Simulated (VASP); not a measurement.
# Be (Im-3m) in VASP: further runs

Runs on Be. Level: PBE. Tasks: single point.

Program: VASP 6.6.1. These are calculated values, not measurements. Logs are shortened: lines on timing, memory, paths and dates and some standing lists are left out, and cuts for length are marked.

**1. The cell of the first run**

It takes space group Im-3m (No. 229, cubic). Conventional cell: a = 2.466 Å, b = 2.466 Å, c = 2.466 Å, α = 90.00°, β = 90.00°, γ = 90.00°. Within 2.8 Å of Be (site symmetry m-3m) lie 14 Be at 2.14 to 2.47 Å.

**2. Single point, PBE (volume scaled by 0.96)**

INCAR reads:

```
PREC     = Accurate       # precision mode
ENCUT    = 520            # plane-wave cutoff, eV
EDIFF    = 1E-6           # SCF threshold, eV
ISMEAR   = -1             # smearing method
SIGMA    = 0.05           # smearing width, eV
LREAL    = False          # projectors in reciprocal space
LASPH    = True           # aspherical terms in the spheres
NELM     = 80             # most SCF steps
ALGO     = Normal         # electronic algorithm
ISIF     = 2              # what is computed and relaxed
LWAVE    = False          # write WAVECAR
LCHARG   = False          # write CHGCAR
GGA      = PE             # functional
NBANDS   = 7              # bands
```

KPOINTS reads:

```
regular mesh
0
Gamma
  20 20 20
```

POSCAR reads:

```
Be
1.0
   -1.2331718063      1.2331718063      1.2331718063
    1.2331718063     -1.2331718063      1.2331718063
    1.2331718063      1.2331718063     -1.2331718063
Be
1
Direct
    0.0000000000      0.0000000000      0.0000000000
```

Potentials or basis: VASP PAW PBE potentials, release 64 (Be).

Launch:

```
cat potpaw_PBE.64/Be/POTCAR > POTCAR
mpirun -np 1 vasp_std > vasp.out
```

OUTCAR:

```text
PREC = Accurate
   ENCUT = 520
   EDIFF = 1E-6
   ISMEAR = -1
   LREAL = False
   LASPH = True
   NELM = 80
   ISIF = 2
   GGA = PE

 ion  position               nearest neighbor table
   1  0.000  0.000  0.000-

  LATTYP: Found a body centered cubic cell.
 ALAT       =     2.4663436126

  Lattice vectors:

 A1 = (  -1.2331718063,   1.2331718063,   1.2331718063)
 A2 = (   1.2331718063,  -1.2331718063,   1.2331718063)
 A3 = (   1.2331718063,   1.2331718063,  -1.2331718063)

Analysis of symmetry for initial positions (statically):
=====================================================================
 Subroutine PRICEL returns:
 Original cell was already a primitive cell.

 Routine SETGRP: Setting up the symmetry group for a
 body centered cubic supercell.

 Subroutine GETGRP returns: Found 48 space group operations
[... 9 lines left out ...]

 Routine SETGRP: Setting up the symmetry group for a
 body centered cubic supercell.

 Subroutine GETGRP returns: Found 48 space group operations
[... 11 lines left out ...]
                                     Primitive cell

  volume of cell :       7.5012

  direct lattice vectors                    reciprocal lattice vectors
    -1.233171806  1.233171806  1.233171806     0.000000000  0.405458507  0.405458507
     1.233171806 -1.233171806  1.233171806     0.405458507  0.000000000  0.405458507
     1.233171806  1.233171806 -1.233171806     0.405458507  0.405458507  0.000000000

  length of vectors
     2.135916223  2.135916223  2.135916223     0.573404920  0.573404920  0.573404920

  position of ions in fractional coordinates (direct lattice)
     0.000000000  0.000000000  0.000000000

  ion indices of the primitive-cell ions
   primitive index   ion index
                 1           1

----------------------------------------------------------------------------------------

 KPOINTS: regular mesh

Automatic generation of k-mesh.
 Grid dimensions read from file:
 generate k-points for:   20   20   20

 Generating k-lattice:

  Cartesian coordinates                     Fractional coordinates (reciprocal lattice)
     0.000000000  0.020272925  0.020272925     0.050000000  0.000000000  0.000000000
     0.020272925  0.000000000  0.020272925     0.000000000  0.050000000  0.000000000
     0.020272925  0.020272925  0.000000000     0.000000000  0.000000000  0.050000000

  Length of vectors
     0.028670246  0.028670246  0.028670246

  Shift w.r.t. Gamma in fractional coordinates (k-lattice)
     0.000000000  0.000000000  0.000000000

 Subroutine IBZKPT returns following result:
 ===========================================

 Found    256 irreducible k-points:

 Following reciprocal coordinates:
            Coordinates               Weight
  0.000000  0.000000  0.000000      1.000000
  0.050000  0.000000  0.000000     12.000000
  0.100000  0.000000  0.000000     12.000000
  0.150000  0.000000  0.000000     12.000000
  0.200000  0.000000  0.000000     12.000000
  0.250000  0.000000  0.000000     12.000000
[... 16 lines left out ...]
  0.200000  0.100000  0.000000     48.000000
  0.250000  0.100000 -0.000000     48.000000
 [... further k-points ...]
   k-points           NKPTS =    256   k-points in BZ     NKDIM =    256   number of bands    NBANDS=      7
   number of dos      NEDOS =    301   number of ions     NIONS =      1
   total plane-waves  NPLWV =   4096
   dimension x,y,z NGX =    16 NGY =   16 NGZ =   16
   dimension x,y,z NGXF=    32 NGYF=   32 NGZF=   32
   ions per type =               1
   NGX,Y,Z   is equivalent  to a cutoff of  12.45, 12.45, 12.45 a.u.
   NGXF,Y,Z  is equivalent  to a cutoff of  24.91, 24.91, 24.91 a.u.
 SYSTEM =  unknown system
   PREC   = accura    normal or accurate (medium, high low for compatibility)
   ISTART =      0    job   : 0-new  1-cont  2-samecut
   ICHARG =      2    charge: 1-file 2-atom 10-const
   ISPIN  =      1    spin polarized calculation?
   LNONCOLLINEAR =      F non collinear calculations
   LSORBIT =      F    spin-orbit coupling
   LASPH  =      T    aspherical Exc in radial PAW
   ENCUT  =  520.0 eV  38.22 Ry    6.18 a.u.   3.97  3.97  3.97*2*pi/ulx,y,z
   NELM   =     80;   NELMIN=  2; NELMDL= -5     # of ELM steps
   EDIFF  = 0.1E-05   stopping-criterion for ELM
   LREAL  =      F    real-space projection
   EDIFFG = 0.1E-04   stopping-criterion for IOM
   NSW    =      0    number of steps for IOM
   IBRION =     -1    ionic relax: 0-MD 1-quasi-New 2-CG
   NFREE  =      0    steps in history (QN), initial steepest desc. (CG)
   ISIF   =      2    stress and relaxation
   ISYM   =      2    0-nonsym 1-usesym 2-fastsym
   POTIM  = 0.5000    time-step for ionic-motion
   TEBEG  =    0.0;   TEEND  =   0.0 temperature during run
   PSTRESS=    0.0 pullay stress
   NELECT =       2.0000    total number of electrons
   NUPDOWN=      -1.0000    fix difference up-down
   EMIN   =  10.00;   EMAX   =-10.00  energy-range for DOS
   EFERMI =   0.00;   METHOD = LEGACY
   ISMEAR =    -1;   SIGMA  =   0.05  broadening in eV -4-tet -1-fermi 0-gaus
   EFERMI_NEDOS =   21; number of points for ismear=-14 and -15
   IALGO  =     38    algorithm
   IMIX   =      4    mixing-type and parameters
     AMIX     =   0.40;   BMIX     =  1.00
     AMIX_MAG =   1.60;   BMIX_MAG =  1.00
  volume/ion in A,a.u.               =       7.50        50.62
  Fermi-wavevector in a.u.,A,eV,Ry     =   1.053678  1.991163 15.105696  1.110237
  Thomas-Fermi vector in A             =   2.188809
   LORBIT       =      0    0 simple, 1 ext, 2 COOP (PROOUT), +10 PAW based schemes
   GGA     = PE    functional components
   LHFCALC =     F    Hartree Fock is set to
   AEXX    =    0.0000 exact exchange contribution
   IVDW    =     0    specifies the selected vdW correction
   LEPSILON=     F    determine dielectric tensor
   LRPA    =     F    only Hartree local field effects (RPA)
 non-spin polarized calculation
  energy-cutoff  :      520.00
  volume of cell :        7.50
 maximum number of plane-waves:       236
   NGX =  7   NGY =  7   NGZ =  7

 number of electron       2.0000000 magnetization

 Free energy of the ion-electron system (eV)
  ---------------------------------------------------
  ext. energy  EPLUGINS =         0.00000000
  ---------------------------------------------------
  free energy    TOTEN  =        -3.66257334 eV

  energy without entropy =       -3.66148369  energy(sigma->0) =       -3.66202851

 E-fermi :   8.3372     XC(G=0): -10.7862

 val. band max:        8.3164237352   @ k =  -0.3500  -0.4000   0.0500
 cond. band min:       8.3500770542   @ k =   0.3000   0.2500   0.1500
 fundamental gap:      0.0336533190
 Fermi energy:         8.3372331133

 k-point     1 :       0.0000    0.0000    0.0000
  band No.  band energies     occupation
      1      -4.1789      2.00000
      2      28.4675      0.00000
      3      28.4675      0.00000
      4      28.4675      0.00000
      5      40.0098      0.00000
      6      40.0098      0.00000
      7      40.0098      0.00000

 k-point     2 :       0.0500    0.0000    0.0000
  band No.  band energies     occupation
      1      -4.0897      2.00000
      2      28.0159      0.00000
      3      28.0907      0.00000
      4      28.3582      0.00000
      5      38.7478      0.00000
      6      38.8619      0.00000
      7      40.6250      0.00000

 k-point     3 :       0.1000    0.0000    0.0000
  band No.  band energies     occupation
      1      -3.8217      2.00000
      2      26.6246      0.00000
      3      27.1535      0.00000
      4      28.0383      0.00000
      5      36.6420      0.00000
      6      37.0203      0.00000
      7      40.6124      0.00000

 k-point     4 :       0.1500    0.0000    0.0000
  band No.  band energies     occupation
      1      -3.3749      2.00000
      2      24.3976      0.00000
      3      25.9835      0.00000
      4      27.5388      0.00000
      5      35.2636      0.00000
      6      35.3345      0.00000
      7      40.1906      0.00000

 k-point     5 :       0.2000    0.0000    0.0000
  band No.  band energies     occupation
      1      -2.7497      2.00000
      2      21.7003      0.00000
      3      24.7993      0.00000
      4      26.9208      0.00000
      5      33.7060      0.00000
      6      34.7328      0.00000
      7      40.2579      0.00000

 k-point     6 :       0.2500    0.0000    0.0000
  band No.  band energies     occupation
      1      -1.9488      2.00000
      2      18.8774      0.00000
      3      23.7145      0.00000
      4      26.2624      0.00000
      5      32.3751      0.00000
      6      34.5724      0.00000
      7      40.7543      0.00000

 k-point     7 :       0.3000    0.0000    0.0000
  band No.  band energies     occupation
      1      -0.9806      2.00000
      2      16.1304      0.00000
      3      22.7860      0.00000
      4      25.6373      0.00000
      5      31.2808      0.00000
      6      34.6782      0.00000
      7      41.6058      0.00000
[... 121 lines left out ...]
 k-point    20 :       0.4500    0.0500    0.0000
  band No.  band energies     occupation
      1       2.8861      2.00000
      2       9.0718      0.00000
      3      20.8111      0.00000
      4      23.6350      0.00000
      5      30.4233      0.00000
      6      35.6650      0.00000
      7      45.6455      0.00000

 k-point    21 :       0.1000    0.1000    0.0000
  band No.  band energies     occupation
      1      -3.1062      2.00000
      2      24.2963      0.00000
      3      24.3910      0.00000
      4      26.6409      0.00000
      5      34.9374      0.00000
      6      35.5305      0.00000
      7      40.1914      0.00000

 k-point    22 :       0.1500    0.1000    0.0000
  band No.  band energies     occupation
      1      -2.4799      2.00000
      2      21.7285      0.00000
      3      23.2246      0.00000
      4      25.7751      0.00000
      5      34.5837      0.00000
      6      35.0028      0.00000
      7      40.4583      0.00000

 k-point    23 :       0.2000    0.1000    0.0000
  band No.  band energies     occupation
      1      -1.6766      2.00000
      2      18.9445      0.00000
      3      22.1957      0.00000
      4      24.9341      0.00000
      5      34.3957      0.00000
      6      34.5758      0.00000
      7      41.0144      0.00000

 k-point    24 :       0.2500    0.1000   -0.0000
  band No.  band energies     occupation
      1      -0.7037      2.00000
      2      16.2143      0.00000
      3      21.3201      0.00000
      4      24.1746      0.00000
      5      33.7851      0.00000
      6      34.7958      0.00000
      7      41.8427      0.00000

 [... further k-points ...]
[... 5 lines left out ...]
  --------------------------------------------------------------------------------------
  -------------------------------------------------------------------------------------
  Total        0.2643641      0.2643641      0.2643641      0.0000000      0.0000000      0.0000000
  in kB       56.4653788     56.4653788     56.4653788      0.0000000      0.0000000      0.0000000
  external PRESSURE =      56.4653788 kB  Pullay stress =       0.0000000 kB

 VOLUME and BASIS-vectors are now :
 -----------------------------------------------------------------------------
  energy-cutoff  :      520.00
  volume of cell :        7.50
      direct lattice vectors                 reciprocal lattice vectors
    -1.233171806  1.233171806  1.233171806     0.000000000  0.405458507  0.405458507
     1.233171806 -1.233171806  1.233171806     0.405458507  0.000000000  0.405458507
     1.233171806  1.233171806 -1.233171806     0.405458507  0.405458507  0.000000000

 POSITION                                       TOTAL-FORCE (eV/Angst)
 -----------------------------------------------------------------------------------
      0.00000      0.00000      0.00000        -0.000000     -0.000000      0.000000
 -----------------------------------------------------------------------------------
    total drift:                                0.000000     -0.000000     -0.000000

  FREE ENERGIE OF THE ION-ELECTRON SYSTEM (eV)
  ---------------------------------------------------
  free  energy   TOTEN  =        -3.6625733391 eV

  energy  without entropy=       -3.6614836908  energy(sigma->0) =       -3.66202851
```

It took 4 s on 1 thread of AMD EPYC 9R45 (Zen 5), shared host; peak memory 0.08 GiB.

What came out:

* Free energy: -3.6626 eV
* Pressure: 5.6 GPa
* Band gap on the k mesh: zero (band 1 reaches 12.47 eV, above the bottom of band 2 at 6.99 eV)

Caveat: the cell differs from its parent crystal (volume scaled by 0.96).

**3. Single point, PBE (volume scaled by 0.98)**

INCAR reads:

```
SYSTEM = Be
PREC = Accurate
ENCUT = 520
EDIFF = 1E-6
ISMEAR = -1
SIGMA = 0.05
LREAL = .FALSE.
LASPH = .TRUE.
NELM = 100
ALGO = Normal
ISIF = 2
LWAVE = .FALSE.
LCHARG = .TRUE.
GGA = PE
LELF = .TRUE.
LVHAR = .TRUE.
NBANDS = 7
```

KPOINTS reads:

```
regular mesh
0
G
  20 20 20
  0 0 0
```

POSCAR reads:

```
Be
1.0
   -1.2416767082      1.2416767082      1.2416767082
    1.2416767082     -1.2416767082      1.2416767082
    1.2416767082      1.2416767082     -1.2416767082
Be
1
Direct
    0.0000000000      0.0000000000      0.0000000000
```

Potentials or basis: VASP PAW PBE potentials, release 64 (Be).

Launch:

```
cat potpaw_PBE.64/Be/POTCAR > POTCAR
mpirun -np 1 vasp_std > vasp.out
```

Run time: 4.1 s. Hardware: 1 thread of AMD EPYC 9R45 (Zen 5), shared host; peak memory 0.09 GiB.

It converged, with:

| Item | Value |
| --- | --- |
| Free energy | -3.6667 eV |
| Pressure | 2.8 GPa |
| Band gap on the k mesh | zero (band 1 reaches 12.22 eV, above the bottom of band 2 at 6.84 eV) |

Levels at points of the mesh, in eV from the Fermi level:
| k point | band 1 | band 2 | band 3 | band 4 | band 5 |
| --- | --- | --- | --- | --- | --- |
| (0.00, 0.00, 0.00) | -12.40 | 19.79 | 19.79 | 19.79 | 31.25 |
| (0.50, 0.00, 0.00) | -5.32 | 0.46 | 12.52 | 15.77 | 20.73 |
| (0.50, 0.50, 0.50) | 4.06 | 4.06 | 4.06 | 9.94 | 9.94 |

Caveat: the cell differs from its parent crystal (volume scaled by 0.98).

**4. Single point, PBE**

This run uses another cell than the first one, of 7.81 Å³/atom, 1.042 times its volume.

INCAR reads:

```
PREC = Accurate
ENCUT = 520
EDIFF = 1E-6
ISMEAR = -1
SIGMA = 0.05
LREAL = F
LASPH = T
NELM = 80
ALGO = Normal
ISIF = 2
LWAVE = F
LCHARG = F
GGA = PE
NBANDS = 7
```

KPOINTS reads:

```
regular mesh
0
Gamma
  20 20 20
```

POSCAR reads:

```
Be
1.0
   -1.2500666702      1.2500666702      1.2500666702
    1.2500666702     -1.2500666702      1.2500666702
    1.2500666702      1.2500666702     -1.2500666702
Be
1
Direct
    0.0000000000      0.0000000000      0.0000000000
```

Launch:

```
cat potpaw_PBE.64/Be/POTCAR > POTCAR
mpirun -np 1 vasp_std > vasp.out
```

Run time: 4.2 s. Hardware: 1 thread of AMD EPYC 9R45 (Zen 5), shared host; peak memory 0.09 GiB.

It converged, with:

```yaml
Free_energy: -3.6681 eV
Pressure: 0.2 GPa
Band_gap_on_the_k_mesh: zero (band 1 reaches 11.97 eV, above the bottom of band 2 at 6.68 eV)
```

Levels at points of the mesh, in eV from the Fermi level:
```tsv
k point	band 1	band 2	band 3	band 4	band 5
(0.00, 0.00, 0.00)	-12.28	19.46	19.46	19.46	30.85
(0.50, 0.00, 0.00)	-5.24	0.40	12.32	15.53	20.47
(0.50, 0.50, 0.50)	3.99	3.99	3.99	9.84	9.84
```

**5. Single point, PBE**

This run uses another cell than the first one, of 7.81 Å³/atom, 1.042 times its volume.

INCAR reads:

```
SYSTEM = Be
PREC = Accurate
ENCUT = 520
EDIFF = 1E-6
ISMEAR = -1
SIGMA = 0.05
LREAL = .False.
LASPH = .True.
NELM = 60
ALGO = Normal
ISIF = 2
LWAVE = .False.
LCHARG = .False.
GGA = PE
NBANDS = 7
```

KPOINTS reads:

```
Automatic mesh
0
Gamma
  20 20 20
  0 0 0
```

POSCAR is that of step 4.

Potentials or basis: VASP PAW PBE potentials, release 64 (Be).

Launch:

```
cat potpaw_PBE.64/Be/POTCAR > POTCAR
mpirun -np 1 vasp_std > vasp.out
```

OUTCAR:

```text
SYSTEM = Be
   PREC = Accurate
   ENCUT = 520
   EDIFF = 1E-6
   ISMEAR = -1
   LREAL = .False.
   LASPH = .True.
   NELM = 60
   ISIF = 2
   GGA = PE

 ion  position               nearest neighbor table
   1  0.000  0.000  0.000-

  LATTYP: Found a body centered cubic cell.
 ALAT       =     2.5001333404

  Lattice vectors:

 A1 = (  -1.2500666702,   1.2500666702,   1.2500666702)
 A2 = (   1.2500666702,  -1.2500666702,   1.2500666702)
[... 418 lines left out ...]
      7      40.5793      0.00000

 [... further k-points ...]

------------------------ aborting loop because EDIFF is reached ----------------------------------------

  FORCE on cell =-STRESS in cart. coord.  units (eV):
  Direction    XX          YY          ZZ          XY          YZ          ZX
  --------------------------------------------------------------------------------------
  -------------------------------------------------------------------------------------
  Total        0.0093001      0.0093001      0.0093001     -0.0000000      0.0000000     -0.0000000
  in kB        1.9069448      1.9069448      1.9069448     -0.0000000      0.0000000     -0.0000000
  external PRESSURE =       1.9069448 kB  Pullay stress =       0.0000000 kB

 VOLUME and BASIS-vectors are now :
 -----------------------------------------------------------------------------
  energy-cutoff  :      520.00
  volume of cell :        7.81
      direct lattice vectors                 reciprocal lattice vectors
    -1.250066670  1.250066670  1.250066670     0.000000000  0.399978667  0.399978667
     1.250066670 -1.250066670  1.250066670     0.399978667  0.000000000  0.399978667
     1.250066670  1.250066670 -1.250066670     0.399978667  0.399978667  0.000000000

 POSITION                                       TOTAL-FORCE (eV/Angst)
 -----------------------------------------------------------------------------------
      0.00000      0.00000      0.00000         0.000000      0.000000      0.000000
 -----------------------------------------------------------------------------------
    total drift:                                0.000000      0.000000      0.000000

  FREE ENERGIE OF THE ION-ELECTRON SYSTEM (eV)
  ---------------------------------------------------
  free  energy   TOTEN  =        -3.6681128444 eV

  energy  without entropy=       -3.6669949209  energy(sigma->0) =       -3.66755388
```

stdout:

```text
POSCAR found type information on POSCAR Be
 POSCAR found :  1 types and       1 ions
 scaLAPACK will be used
 LDA part: xc-table for (Slater+PW92), standard interpolation
 POSCAR, INCAR and KPOINTS ok, starting setup
 FFT: planning ... GRIDC
 FFT: planning ... GRID_SOFT
 FFT: planning ... GRID
 WAVECAR not read
 entering main loop
```

Run time: 4.1 s. Hardware: 1 thread of AMD EPYC 9R45 (Zen 5), shared host; peak memory 0.09 GiB.

Results:

* Free energy: -3.6681 eV
* Pressure: 0.2 GPa
* Band gap on the k mesh: zero (band 1 reaches 11.97 eV, above the bottom of band 2 at 6.68 eV)

(Part 1 of 2 ends here.)
